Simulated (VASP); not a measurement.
# MgSe (F-43m) in VASP: notebook

The runs below take MgSe through single point, with r2SCAN, HSE06.

All numbers are computed with VASP 6.6.1; they aren't measurements. Logs are shortened: lines on timing, memory, paths and dates and some standing lists are left out, and cuts for length are marked.

### Step 1. The cell of the first run

The structure is cubic, space group F-43m (No. 216). Conventional cell: a = 5.947 Å, b = 5.947 Å, c = 5.947 Å, α = 90.00°, β = 90.00°, γ = 90.00°. Mg (site symmetry -43m) has 4 Se at 2.58 Å within 3.4 Å. Within 3.4 Å of Se (site symmetry -43m) lie 4 Mg at 2.58 Å.

### Step 2. Single point, r2SCAN

The input, POSCAR:

```
MgSe
1.0
    0.0000000000      2.9735406511      2.9735406511
    2.9735406511      0.0000000000      2.9735406511
    2.9735406511      2.9735406511      0.0000000000
Mg Se
1 1
Direct
    0.0000000000      0.0000000000      0.0000000000
    0.2500000000      0.2500000000      0.2500000000
```

The input, INCAR.step1:

```
SYSTEM = MgSe
ALGO = Normal
EDIFF = 1E-5
ENCUT = 660
GGA = PE
GGA_COMPAT = .False.
ISMEAR = 0
LASPH = .True.
LCHARG = .False.
LREAL = .False.
LWAVE = .True.
NBANDS = 11
NELM = 120
PREC = Accurate
SIGMA = 0.01
```

The input, INCAR.step2:

```
SYSTEM = MgSe
ALGO = Normal
EDIFF = 1E-6
ENCUT = 660
GGA_COMPAT = .False.
ISIF = 2
ISMEAR = 0
ISTART = 1
LASPH = .True.
LCHARG = .False.
LMIXTAU = .True.
LREAL = .False.
LWAVE = .False.
METAGGA = R2SCAN
NBANDS = 11
NELM = 120
PREC = Accurate
SIGMA = 0.01
```

The input, KPOINTS:

```
k-points
0
Gamma
  4 4 4
  0 0 0
```

Potentials or basis: VASP PAW PBE potentials, release 64 (Mg, Se).

Started as:

```
$ cat potpaw_PBE.64/Mg/POTCAR potpaw_PBE.64/Se/POTCAR > POTCAR
$ cp INCAR.step1 INCAR
$ mpirun -np 1 vasp_std > vasp.out
$ cp INCAR.step2 INCAR
$ mpirun -np 1 vasp_std > vasp.out
```

OUTCAR:

```text
SYSTEM = MgSe
   EDIFF = 1E-6
   ENCUT = 660
   ISIF = 2
   ISMEAR = 0
   ISTART = 1
   LASPH = .True.
   LREAL = .False.
   METAGGA = R2SCAN
   NELM = 120
   PREC = Accurate

 ion  position               nearest neighbor table
   1  0.000  0.000  0.000-   2 2.58   2 2.58   2 2.58   2 2.58
   2  0.250  0.250  0.250-   1 2.58   1 2.58   1 2.58   1 2.58

  LATTYP: Found a face centered cubic cell.
 ALAT       =     5.9470813022

  Lattice vectors:

 A1 = (   0.0000000000,   2.9735406511,   2.9735406511)
 A2 = (   2.9735406511,   0.0000000000,   2.9735406511)
 A3 = (   2.9735406511,   2.9735406511,   0.0000000000)

Analysis of symmetry for initial positions (statically):
=====================================================================
 Subroutine PRICEL returns:
 Original cell was already a primitive cell.

 Routine SETGRP: Setting up the symmetry group for a
 face centered cubic supercell.

 Subroutine GETGRP returns: Found 24 space group operations
 (whereof 24 operations were pure point group operations)
 out of a pool of 48 trial point group operations.

The static configuration has the point symmetry T_d .

Analysis of symmetry for dynamics (positions and initial velocities):
=====================================================================
 Subroutine PRICEL returns:
 Original cell was already a primitive cell.

 Routine SETGRP: Setting up the symmetry group for a
 face centered cubic supercell.

 Subroutine GETGRP returns: Found 24 space group operations
 (whereof 24 operations were pure point group operations)
 out of a pool of 48 trial point group operations.

The dynamic configuration has the point symmetry T_d .

 Subroutine INISYM returns: Found 24 space group operations
 (whereof 24 operations are pure point group operations),
 and found     1 'primitive' translations

----------------------------------------------------------------------------------------

                                     Primitive cell

  volume of cell :      52.5838

  direct lattice vectors                    reciprocal lattice vectors
     0.000000000  2.973540651  2.973540651    -0.168149711  0.168149711  0.168149711
     2.973540651  0.000000000  2.973540651     0.168149711 -0.168149711  0.168149711
     2.973540651  2.973540651  0.000000000     0.168149711  0.168149711 -0.168149711

  length of vectors
     4.205221517  4.205221517  4.205221517     0.291243842  0.291243842  0.291243842

  position of ions in fractional coordinates (direct lattice)
     0.000000000  0.000000000  0.000000000
     0.250000000  0.250000000  0.250000000

  ion indices of the primitive-cell ions
   primitive index   ion index
                 1           1
                 2           2

----------------------------------------------------------------------------------------

 KPOINTS: k-points

Automatic generation of k-mesh.
 Grid dimensions read from file:
 generate k-points for:    4    4    4

 Generating k-lattice:

  Cartesian coordinates                     Fractional coordinates (reciprocal lattice)
    -0.042037428  0.042037428  0.042037428     0.250000000  0.000000000  0.000000000
     0.042037428 -0.042037428  0.042037428     0.000000000  0.250000000  0.000000000
     0.042037428  0.042037428 -0.042037428     0.000000000  0.000000000  0.250000000

  Length of vectors
     0.072810961  0.072810961  0.072810961

  Shift w.r.t. Gamma in fractional coordinates (k-lattice)
     0.000000000  0.000000000  0.000000000

 Subroutine IBZKPT returns following result:
 ===========================================

 Found      8 irreducible k-points:

 Following reciprocal coordinates:
            Coordinates               Weight
  0.000000  0.000000  0.000000      1.000000
  0.250000  0.000000  0.000000      8.000000
  0.500000  0.000000  0.000000      4.000000
  0.250000  0.250000  0.000000      6.000000
  0.500000  0.250000  0.000000     24.000000
 -0.250000  0.250000  0.000000     12.000000
  0.500000  0.500000  0.000000      3.000000
 -0.250000  0.500000  0.250000      6.000000
   k-points           NKPTS =      8   k-points in BZ     NKDIM =      8   number of bands    NBANDS=     11
   number of dos      NEDOS =    301   number of ions     NIONS =      2
   total plane-waves  NPLWV =  46656
   dimension x,y,z NGX =    36 NGY =   36 NGZ =   36
   dimension x,y,z NGXF=    72 NGYF=   72 NGZF=   72
   ions per type =               1   1
   NGX,Y,Z   is equivalent  to a cutoff of  14.23, 14.23, 14.23 a.u.
   NGXF,Y,Z  is equivalent  to a cutoff of  28.46, 28.46, 28.46 a.u.
 SYSTEM =  MgSe
   PREC   = accura    normal or accurate (medium, high low for compatibility)
   ISTART =      1    job   : 0-new  1-cont  2-samecut
   ICHARG =      0    charge: 1-file 2-atom 10-const
   ISPIN  =      1    spin polarized calculation?
   LNONCOLLINEAR =      F non collinear calculations
   LSORBIT =      F    spin-orbit coupling
   LASPH  =      T    aspherical Exc in radial PAW
   ENCUT  =  660.0 eV  48.51 Ry    6.96 a.u.   8.81  8.81  8.81*2*pi/ulx,y,z
   NELM   =    120;   NELMIN=  2; NELMDL=  0     # of ELM steps
   EDIFF  = 0.1E-05   stopping-criterion for ELM
   LREAL  =      F    real-space projection
   EDIFFG = 0.1E-04   stopping-criterion for IOM
   NSW    =      0    number of steps for IOM
   IBRION =     -1    ionic relax: 0-MD 1-quasi-New 2-CG
   NFREE  =      0    steps in history (QN), initial steepest desc. (CG)
   ISIF   =      2    stress and relaxation
   ISYM   =      2    0-nonsym 1-usesym 2-fastsym
   POTIM  = 0.5000    time-step for ionic-motion
   TEBEG  =    0.0;   TEEND  =   0.0 temperature during run
   PSTRESS=    0.0 pullay stress
   NELECT =       8.0000    total number of electrons
   NUPDOWN=      -1.0000    fix difference up-down
   EMIN   =  10.00;   EMAX   =-10.00  energy-range for DOS
   EFERMI =   0.00;   METHOD = LEGACY
   ISMEAR =     0;   SIGMA  =   0.01  broadening in eV -4-tet -1-fermi 0-gaus
   EFERMI_NEDOS =   21; number of points for ismear=-14 and -15
   IALGO  =     38    algorithm
   IMIX   =      4    mixing-type and parameters
     AMIX     =   0.40;   BMIX     =  1.00
     AMIX_MAG =   1.60;   BMIX_MAG =  1.00
  volume/ion in A,a.u.               =      26.29       177.43
  Fermi-wavevector in a.u.,A,eV,Ry     =   0.873952  1.651530 10.392024  0.763792
  Thomas-Fermi vector in A             =   1.993415
   LORBIT       =      0    0 simple, 1 ext, 2 COOP (PROOUT), +10 PAW based schemes
   METAGGA = R2SCAN    functional components
   LHFCALC =     F    Hartree Fock is set to
   AEXX    =    0.0000 exact exchange contribution
   IVDW    =     0    specifies the selected vdW correction
   LEPSILON=     F    determine dielectric tensor
   LRPA    =     F    only Hartree local field effects (RPA)
 non-spin polarized calculation
 Gauss-broadening in eV      SIGMA  =   0.01
  energy-cutoff  :      660.00
  volume of cell :       52.58
 maximum number of plane-waves:      2085
   NGX = 17   NGY = 17   NGZ = 17

 number of electron       8.0000000 magnetization

 Free energy of the ion-electron system (eV)
  ---------------------------------------------------
  ext. energy  EPLUGINS =         0.00000000
  ---------------------------------------------------
  free energy    TOTEN  =       -21.38250404 eV

  energy without entropy =      -21.38250404  energy(sigma->0) =      -21.38250404

 E-fermi :   0.4544     XC(G=0):  -8.5317

 val. band max:        0.3692264884   @ k =   0.0000   0.0000   0.0000
 cond. band min:       3.6820140091   @ k =   0.0000   0.0000   0.0000
 fundamental gap:      3.3127875207
 Fermi energy:         0.4544070164

 k-point     1 :       0.0000    0.0000    0.0000
  band No.  band energies     occupation
      1     -11.6296      2.00000
      2       0.3692      2.00000
      3       0.3692      2.00000
      4       0.3692      2.00000
      5       3.6820      0.00000
      6       8.1286      0.00000
      7       8.1286      0.00000
      8       8.1286      0.00000
      9      11.2970      0.00000
     10      11.2970      0.00000
     11      12.9797      0.00000

 k-point     2 :       0.2500    0.0000    0.0000
  band No.  band energies     occupation
      1     -11.3597      2.00000
      2      -1.5691      2.00000
      3       0.1734      2.00000
      4       0.1734      2.00000
      5       5.2032      0.00000
      6       8.1849      0.00000
      7       8.3743      0.00000
      8       8.3743      0.00000
      9      10.7625      0.00000
     10      10.7625      0.00000
     11      11.9947      0.00000

 k-point     3 :       0.5000    0.0000    0.0000
  band No.  band energies     occupation
      1     -11.0507      2.00000
      2      -2.8408      2.00000
      3       0.0011      2.00000
      4       0.0011      2.00000
      5       5.2661      0.00000
      6       7.8840      0.00000
      7       7.8840      0.00000
      8       9.1608      0.00000
      9      12.8514      0.00000
     10      13.8596      0.00000
     11      13.8596      0.00000

 k-point     4 :       0.2500    0.2500    0.0000
  band No.  band energies     occupation
      1     -11.2704      2.00000
      2      -1.4683      2.00000
      3      -0.2519      2.00000
      4      -0.2519      2.00000
      5       5.5141      0.00000
      6       6.6701      0.00000
      7       8.7790      0.00000
      8       9.7823      0.00000
      9       9.7823      0.00000
     10      12.3425      0.00000
     11      15.4696      0.00000

 k-point     5 :       0.5000    0.2500    0.0000
  band No.  band energies     occupation
      1     -10.9602      2.00000
      2      -2.3791      2.00000
      3      -1.0276      2.00000
      4      -0.4091      2.00000
      5       5.5149      0.00000
      6       7.3714      0.00000
      7       8.8415      0.00000
      8       9.6189      0.00000
      9      11.9678      0.00000
     10      13.8954      0.00000
     11      14.9599      0.00000

 k-point     6 :      -0.2500    0.2500    0.0000
  band No.  band energies     occupation
      1     -11.0630      2.00000
      2      -2.1503      2.00000
      3      -1.1067      2.00000
      4      -0.0195      2.00000
      5       6.5430      0.00000
      6       7.3032      0.00000
      7       8.4046      0.00000
      8       8.9646      0.00000
      9      10.3181      0.00000
     10      13.2045      0.00000
     11      14.5364      0.00000

 k-point     7 :       0.5000    0.5000    0.0000
  band No.  band energies     occupation
      1     -10.8610      2.00000
      2      -2.5564      2.00000
      3      -0.7500      2.00000
      4      -0.7500      2.00000
      5       4.2450      0.00000
      6       5.8672      0.00000
      7      12.0045      0.00000
      8      12.5765      0.00000
      9      12.5765      0.00000
     10      14.6896      0.00000
     11      14.6896      0.00000

 k-point     8 :      -0.2500    0.5000    0.2500
  band No.  band energies     occupation
      1     -10.8549      2.00000
      2      -2.0696      2.00000
      3      -1.5296      2.00000
      4      -1.0264      2.00000
      5       6.0179      0.00000
      6       8.2443      0.00000
      7       8.6057      0.00000
      8       8.6779      0.00000
      9      12.8437      0.00000
     10      14.1607      0.00000
     11      14.6397      0.00000

------------------------ aborting loop because EDIFF is reached ----------------------------------------

  FORCE on cell =-STRESS in cart. coord.  units (eV):
  Direction    XX          YY          ZZ          XY          YZ          ZX
  --------------------------------------------------------------------------------------
  -------------------------------------------------------------------------------------
  Total       -0.0376452     -0.0376452     -0.0376452     -0.0000000      0.0000000     -0.0000000
  in kB       -1.1470139     -1.1470139     -1.1470139     -0.0000000      0.0000000     -0.0000000
  external PRESSURE =      -1.1470139 kB  Pullay stress =       0.0000000 kB

 VOLUME and BASIS-vectors are now :
 -----------------------------------------------------------------------------
  energy-cutoff  :      660.00
  volume of cell :       52.58
      direct lattice vectors                 reciprocal lattice vectors
     0.000000000  2.973540651  2.973540651    -0.168149711  0.168149711  0.168149711
     2.973540651  0.000000000  2.973540651     0.168149711 -0.168149711  0.168149711
     2.973540651  2.973540651  0.000000000     0.168149711  0.168149711 -0.168149711

 POSITION                                       TOTAL-FORCE (eV/Angst)
 -----------------------------------------------------------------------------------
      0.00000      0.00000      0.00000        -0.000000     -0.000000     -0.000000
      1.48677      1.48677      1.48677         0.000000      0.000000      0.000000
 -----------------------------------------------------------------------------------
    total drift:                                0.000000      0.000000      0.000000

  FREE ENERGIE OF THE ION-ELECTRON SYSTEM (eV)
  ---------------------------------------------------
  free  energy   TOTEN  =       -21.3825040386 eV

  energy  without entropy=      -21.3825040386  energy(sigma->0) =      -21.38250404
```

Run time: 35 s. Hardware: 1 thread of AMD EPYC 7R43 (Zen 3), shared host; peak memory 0.19 GiB.

Results:

| Property | Result |
| --- | --- |
| Free energy | -21.3825 eV |
| Pressure | -0.1 GPa |
| Band gap on the k mesh | 3.31 eV, direct |

Levels at points of the mesh, in eV from the valence-band top:
```csv
k point,band 1,band 2,band 3,band 4,band 5,band 6,band 7,band 8
"(0.00, 0.00, 0.00)",-12.00,0.00,0.00,0.00,3.31,7.76,7.76,7.76
"(0.50, 0.00, 0.00)",-11.42,-3.21,-0.37,-0.37,4.90,7.51,7.51,8.79
"(0.50, 0.50, 0.00)",-11.23,-2.93,-1.12,-1.12,3.88,5.50,11.64,12.21
```

Caveat: the k points lie up to 0.46 Å⁻¹ apart; the PAW data sets were made with another functional, which shifts forces and pressure a little.

### Step 3. Single point, HSE06

POSCAR is that of step 2.

The input, INCAR.step1:

```
PREC = Accurate
ENCUT = 520
EDIFF = 1E-5
ISMEAR = 0
SIGMA = 0.01
LREAL = F
LASPH = T
NELM = 120
ALGO = Normal
ISIF = 2
LWAVE = T
LCHARG = F
GGA = PE
NBANDS = 11
GGA_COMPAT = F
```

The input, INCAR.step2:

```
PREC = Accurate
ENCUT = 520
EDIFF = 1E-6
ISMEAR = 0
SIGMA = 0.01
LREAL = F
LASPH = T
NELM = 120
ALGO = Normal
ISIF = 2
LWAVE = F
LCHARG = F
GGA = PE
LHFCALC = T
HFSCREEN = 0.2079
PRECFOCK = Normal
ISTART = 1
NBANDS = 11
GGA_COMPAT = F
```

The input, KPOINTS:

```
Automatic mesh
0
Gamma
  4 4 4
```

Potentials or basis: VASP PAW PBE potentials, release 64 (Mg, Se).

Started as:

```
$ cat potpaw_PBE.64/Mg/POTCAR potpaw_PBE.64/Se/POTCAR > POTCAR
$ cp INCAR.step1 INCAR
$ mpirun -np 1 vasp_std > vasp.out
$ cp INCAR.step2 INCAR
$ mpirun -np 1 vasp_std > vasp.out
```

It took 1.9 min on 1 thread of AMD EPYC 7R43 (Zen 3), shared host; peak memory 0.25 GiB.

It converged, with:

```yaml
Free_energy: -8.7754 eV
Pressure: 0.0 GPa
Band_gap_on_the_k_mesh: 3.61 eV, direct
```

Levels at points of the mesh, in eV from the valence-band top:
| k point | band 1 | band 2 | band 3 | band 4 | band 5 | band 6 | band 7 | band 8 |
| --- | --- | --- | --- | --- | --- | --- | --- | --- |
| (0.00, 0.00, 0.00) | -12.67 | 0.00 | 0.00 | 0.00 | 3.61 | 8.22 | 8.22 | 8.22 |
| (0.50, 0.00, 0.00) | -12.04 | -3.46 | -0.40 | -0.40 | 5.23 | 8.00 | 8.00 | 9.29 |
| (0.50, 0.50, 0.00) | -11.84 | -3.17 | -1.20 | -1.20 | 4.32 | 5.87 | 12.05 | 12.61 |

Caveat: the k points lie up to 0.46 Å⁻¹ apart; the PAW data sets were made with another functional, which shifts forces and pressure a little.
